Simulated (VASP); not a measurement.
The system is SnW.

```
W Sn
1.0
     0.00000    2.77500    2.77500
     2.77500    0.00000    2.77500
     2.77500    2.77500    0.00000
W Sn
1 1
Direct
  0.00000 0.00000 0.00000
  0.50000 0.50000 0.50000
```

| Property | Result |
| --- | --- |
| Program | VASP 6.6.1 |
| Task | relaxation of cell and atoms |
| Functional | PBEsol |
| Potentials or basis | VASP PAW PBE potentials, release 64 (W_sv, Sn_d) |
| Cutoff | 500 eV |
| k mesh | 13 × 13 × 13 |
| Occupations | gaussian, width 0.05 eV |
| Spin | no spin polarisation |

At the start: pressure -5.4 GPa; volume 21.37 Å³/atom.

**Question.** How do energy, volume and symmetry change on relaxing?

**Answer.** Over 3 steps the energy falls by 15.0 meV/atom and the volume is 20.53 Å³/atom (-3.9 %); space group Fm-3m (No. 225, to 0.1 Å) before and after.

The path:
```
step  energy change (eV)  largest force (eV/Å)  pressure (GPa)  volume (Å³)
   1              0.0000                0.0000           -5.39        42.74
   2              0.0520                0.0000           10.83        38.45
   3             -0.0300                0.0000           -0.10        41.05
```

Final structure:
```
W Sn
1.0
     0.00000    2.73801    2.73801
     2.73801    0.00000    2.73801
     2.73801    2.73801    0.00000
W Sn
1 1
Direct
  0.00000 0.00000 0.00000
  0.50000 0.50000 0.50000
```

Caveat: the PAW data sets were made with another functional, which shifts forces and pressure a little.

Timing: the PBEsol cell relaxation behind this (2 atoms in its input) took 79 s of wall time on one MPI rank of Intel Xeon 8481C. The command was `mpirun -np 1 vasp_std > vasp.out`. The host was shared with other jobs, which can slow a run.
